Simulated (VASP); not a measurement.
# CrCuO2 (R-3m) in VASP: further runs, part 2 of 2

VASP 6.6.1. The steps go on from the part before.

## 3. Single point, PBEsol

Contents of INCAR:

```
PREC = Accurate
ENCUT = 600
EDIFF = 1E-6
ISMEAR = 1
SIGMA = 0.005
LREAL = F
LASPH = T
NELM = 120
ALGO = Normal
ISIF = 2
LWAVE = F
LCHARG = F
GGA = PS
NBANDS = 26
GGA_COMPAT = F
```

Contents of KPOINTS:

```
regular mesh
0
Gamma
  11 11 11
```

Contents of POSCAR:

```
CrCuO2
1.0
    1.5158583831      0.8751812455      5.8117930878
   -1.5158583831      0.8751812455      5.8117930878
    0.0000000000     -1.7503624911      5.8117930878
Cr Cu O
1 1 2
Direct
    0.5000000000      0.5000000000      0.5000000000
    0.0000000000      0.0000000000      0.0000000000
    0.1079200000      0.1079200000      0.1079200000
    0.8920800000      0.8920800000      0.8920800000
```

Potentials or basis: VASP PAW PBE potentials, release 64 (Cr_pv, Cu, O).

Command:

```bash
$ cat potpaw_PBE.64/Cr_pv/POTCAR potpaw_PBE.64/Cu/POTCAR potpaw_PBE.64/O/POTCAR > POTCAR
$ mpirun -np 1 vasp_std > vasp.out
```

OUTCAR:

```text
PREC = Accurate
   ENCUT = 600
   EDIFF = 1E-6
   ISMEAR = 1
   LREAL = F
   LASPH = T
   NELM = 120
   ISIF = 2
   GGA = PS

 ion  position               nearest neighbor table
   1  0.500  0.500  0.500-   3 2.03   4 2.03   3 2.03   3 2.03   4 2.03   4 2.03
   2  0.000  0.000  0.000-   3 1.88   4 1.88
   3  0.108  0.108  0.108-   2 1.88   1 2.03   1 2.03   1 2.03
   4  0.892  0.892  0.892-   2 1.88   1 2.03   1 2.03   1 2.03

  LATTYP: Found a trigonal (rhomboedric) cell.
 ALAT       =     6.0696546644
 COS(alpha) =     0.8752561078

  Lattice vectors:

 A1 = (   1.5158583831,   0.8751812455,   5.8117930878)
 A2 = (  -1.5158583831,   0.8751812455,   5.8117930878)
 A3 = (   0.0000000000,  -1.7503624911,   5.8117930878)

Analysis of symmetry for initial positions (statically):
=====================================================================
 Subroutine PRICEL returns:
 Original cell was already a primitive cell.

 Routine SETGRP: Setting up the symmetry group for a
 trigonal (rhombohedral) supercell.

 Subroutine GETGRP returns: Found 12 space group operations
 (whereof 12 operations were pure point group operations)
 out of a pool of 12 trial point group operations.

The static configuration has the point symmetry D_3d.

Analysis of symmetry for dynamics (positions and initial velocities):
=====================================================================
 Subroutine PRICEL returns:
 Original cell was already a primitive cell.

 Routine SETGRP: Setting up the symmetry group for a
 trigonal (rhombohedral) supercell.

 Subroutine GETGRP returns: Found 12 space group operations
 (whereof 12 operations were pure point group operations)
 out of a pool of 12 trial point group operations.

The dynamic configuration has the point symmetry D_3d.

 Subroutine INISYM returns: Found 12 space group operations
 (whereof 12 operations are pure point group operations),
 and found     1 'primitive' translations

----------------------------------------------------------------------------------------

                                     Primitive cell

  volume of cell :      46.2613

  direct lattice vectors                    reciprocal lattice vectors
     1.515858383  0.875181245  5.811793088     0.329846116  0.190436744  0.057354646
    -1.515858383  0.875181245  5.811793088    -0.329846116  0.190436744  0.057354646
     0.000000000 -1.750362491  5.811793088     0.000000000 -0.380873488  0.057354646

  length of vectors
     6.069654664  6.069654664  6.069654664     0.385167715  0.385167715  0.385167715

  position of ions in fractional coordinates (direct lattice)
     0.500000000  0.500000000  0.500000000
     0.000000000  0.000000000  0.000000000
     0.107920000  0.107920000  0.107920000
     0.892080000  0.892080000  0.892080000

  ion indices of the primitive-cell ions
   primitive index   ion index
                 1           1
                 2           2
                 3           3
                 4           4

----------------------------------------------------------------------------------------

 KPOINTS: regular mesh

Automatic generation of k-mesh.
 Grid dimensions read from file:
 generate k-points for:   11   11   11

 Generating k-lattice:

  Cartesian coordinates                     Fractional coordinates (reciprocal lattice)
     0.029986011  0.017312431  0.005214059     0.090909091  0.000000000  0.000000000
    -0.029986011  0.017312431  0.005214059     0.000000000  0.090909091  0.000000000
     0.000000000 -0.034624863  0.005214059    -0.000000000 -0.000000000  0.090909091

  Length of vectors
     0.035015247  0.035015247  0.035015247

  Shift w.r.t. Gamma in fractional coordinates (k-lattice)
     0.000000000  0.000000000  0.000000000

 Subroutine IBZKPT returns following result:
 ===========================================

 Found    146 irreducible k-points:

 Following reciprocal coordinates:
            Coordinates               Weight
  0.000000  0.000000  0.000000      1.000000
  0.090909  0.000000  0.000000      6.000000
  0.181818  0.000000  0.000000      6.000000
  0.272727  0.000000 -0.000000      6.000000
  0.363636  0.000000  0.000000      6.000000
  0.454545  0.000000  0.000000      6.000000
[... 16 lines left out ...]
 -0.272727  0.181818  0.000000     12.000000
 -0.181818  0.181818  0.000000      6.000000
 [... further k-points ...]
   k-points           NKPTS =    146   k-points in BZ     NKDIM =    146   number of bands    NBANDS=     26
   number of dos      NEDOS =    301   number of ions     NIONS =      4
   total plane-waves  NPLWV = 110592
   dimension x,y,z NGX =    48 NGY =   48 NGZ =   48
   dimension x,y,z NGXF=    96 NGYF=   96 NGZF=   96
   ions per type =               1   1   2
   NGX,Y,Z   is equivalent  to a cutoff of  13.15, 13.15, 13.15 a.u.
   NGXF,Y,Z  is equivalent  to a cutoff of  26.29, 26.29, 26.29 a.u.
 SYSTEM =  unknown system
   PREC   = accura    normal or accurate (medium, high low for compatibility)
   ISTART =      0    job   : 0-new  1-cont  2-samecut
   ICHARG =      2    charge: 1-file 2-atom 10-const
   ISPIN  =      1    spin polarized calculation?
   LNONCOLLINEAR =      F non collinear calculations
   LSORBIT =      F    spin-orbit coupling
   LASPH  =      T    aspherical Exc in radial PAW
   ENCUT  =  600.0 eV  44.10 Ry    6.64 a.u.  12.12 12.12 12.12*2*pi/ulx,y,z
   NELM   =    120;   NELMIN=  2; NELMDL= -5     # of ELM steps
   EDIFF  = 0.1E-05   stopping-criterion for ELM
   LREAL  =      F    real-space projection
   EDIFFG = 0.1E-04   stopping-criterion for IOM
   NSW    =      0    number of steps for IOM
   IBRION =     -1    ionic relax: 0-MD 1-quasi-New 2-CG
   NFREE  =      0    steps in history (QN), initial steepest desc. (CG)
   ISIF   =      2    stress and relaxation
   ISYM   =      2    0-nonsym 1-usesym 2-fastsym
   POTIM  = 0.5000    time-step for ionic-motion
   TEBEG  =    0.0;   TEEND  =   0.0 temperature during run
   PSTRESS=    0.0 pullay stress
   NELECT =      35.0000    total number of electrons
   NUPDOWN=      -1.0000    fix difference up-down
   EMIN   =  10.00;   EMAX   =-10.00  energy-range for DOS
   EFERMI =   0.00;   METHOD = LEGACY
   ISMEAR =     1;   SIGMA  =   0.01  broadening in eV -4-tet -1-fermi 0-gaus
   EFERMI_NEDOS =   21; number of points for ismear=-14 and -15
   IALGO  =     38    algorithm
   IMIX   =      4    mixing-type and parameters
     AMIX     =   0.40;   BMIX     =  1.00
     AMIX_MAG =   1.60;   BMIX_MAG =  1.00
  volume/ion in A,a.u.               =      11.57        78.05
  Fermi-wavevector in a.u.,A,eV,Ry     =   1.491734  2.818969 30.276657  2.225272
  Thomas-Fermi vector in A             =   2.604352
   LORBIT       =      0    0 simple, 1 ext, 2 COOP (PROOUT), +10 PAW based schemes
   GGA     = PS    functional components
   LHFCALC =     F    Hartree Fock is set to
   AEXX    =    0.0000 exact exchange contribution
   IVDW    =     0    specifies the selected vdW correction
   LEPSILON=     F    determine dielectric tensor
   LRPA    =     F    only Hartree local field effects (RPA)
 non-spin polarized calculation
 Methfessel and Paxton  Order N= 1 SIGMA  =   0.01
  energy-cutoff  :      600.00
  volume of cell :       46.26
 maximum number of plane-waves:      1564
   NGX = 25   NGY = 25   NGZ = 25

 number of electron      34.9999996 magnetization

 Free energy of the ion-electron system (eV)
  ---------------------------------------------------
  ext. energy  EPLUGINS =         0.00000000
  ---------------------------------------------------
  free energy    TOTEN  =       -29.17700994 eV

  energy without entropy =      -29.17701003  energy(sigma->0) =      -29.17700997

 E-fermi :   5.6800     XC(G=0): -11.5915

 val. band max:        5.6769340505   @ k =   0.4545   0.2727   0.0000
 cond. band min:       5.6821051534   @ k =   0.3636   0.0909   0.0000
 fundamental gap:      0.0051711029
 Fermi energy:         5.6800442911

 k-point     1 :       0.0000    0.0000    0.0000
  band No.  band energies     occupation
      1     -38.1383      2.00000
      2     -38.1383      2.00000
      3     -37.9195      2.00000
      4     -14.6769      2.00000
      5     -13.3182      2.00000
      6      -2.5936      2.00000
[... 685 lines left out ...]
     25      14.5495      0.00000
     26      14.7081      0.00000

 [... further k-points ...]

------------------------ aborting loop because EDIFF is reached ----------------------------------------

  FORCE on cell =-STRESS in cart. coord.  units (eV):
  Direction    XX          YY          ZZ          XY          YZ          ZX
  --------------------------------------------------------------------------------------
  -------------------------------------------------------------------------------------
  Total       -6.7332904     -6.7332904     -3.3876212      0.0000000      0.0000000      0.0000000
  in kB     -233.1953574   -233.1953574   -117.3241451      0.0000000      0.0000000      0.0000000
  external PRESSURE =    -194.5716200 kB  Pullay stress =       0.0000000 kB

 VOLUME and BASIS-vectors are now :
 -----------------------------------------------------------------------------
  energy-cutoff  :      600.00
  volume of cell :       46.26
      direct lattice vectors                 reciprocal lattice vectors
     1.515858383  0.875181245  5.811793088     0.329846116  0.190436744  0.057354646
    -1.515858383  0.875181245  5.811793088    -0.329846116  0.190436744  0.057354646
     0.000000000 -1.750362491  5.811793088     0.000000000 -0.380873488  0.057354646

 POSITION                                       TOTAL-FORCE (eV/Angst)
 -----------------------------------------------------------------------------------
      0.00000     -0.00000      8.71769         0.000000      0.000000     -0.000000
      0.00000      0.00000      0.00000         0.000000      0.000000     -0.000000
      0.00000     -0.00000      1.88163         0.000000      0.000000     -0.139876
      0.00000     -0.00000     15.55375         0.000000     -0.000000      0.139876
 -----------------------------------------------------------------------------------
    total drift:                                0.000000      0.000000     -0.000000

  FREE ENERGIE OF THE ION-ELECTRON SYSTEM (eV)
  ---------------------------------------------------
  free  energy   TOTEN  =       -29.1770099358 eV

  energy  without entropy=      -29.1770100281  energy(sigma->0) =      -29.17700997
```

Wall time 6.7 min (1 thread of AMD EPYC 9R45 (Zen 5), shared host); peak memory 0.44 GiB.

Results:

```
Free energy            : -29.1770 eV
Pressure               : -19.5 GPa
Largest force          : 0.140 eV/Å
Band gap on the k mesh : zero (an odd number of electrons rules out a gap without spin polarisation)
```

Forces on the atoms (eV/Å):
```
Cr   0.000  0.000  0.000
Cu   0.000  0.000  0.000
O    0.000  0.000 -0.140
O    0.000  0.000  0.140
```

Stress tensor (GPa, compression positive):
```
-23.32   0.00   0.00
  0.00 -23.32   0.00
  0.00   0.00 -11.73
```

Levels at points of the mesh, in eV from the Fermi level:
| k point | band 14 | band 15 | band 16 | band 17 | band 18 | band 19 | band 20 | band 21 |
| --- | --- | --- | --- | --- | --- | --- | --- | --- |
| (0.00, 0.00, 0.00) | -2.48 | -2.20 | -2.20 | -0.58 | -0.58 | -0.32 | 1.57 | 2.43 |

Caveat: the stress differs along the axes, from -23 to -12 GPa; an empty level that is flat over the whole mesh can mark a ghost state of the potentials, or a narrow d or f band; the PAW data sets were made with another functional, which shifts forces and pressure a little; an odd number of electrons without spin polarisation forces a metal; a magnetic or distorted state may lie lower; the run has no spin polarisation; semilocal functionals often make such compounds metallic where correlation or magnetic order opens a gap, which also shifts bond lengths.
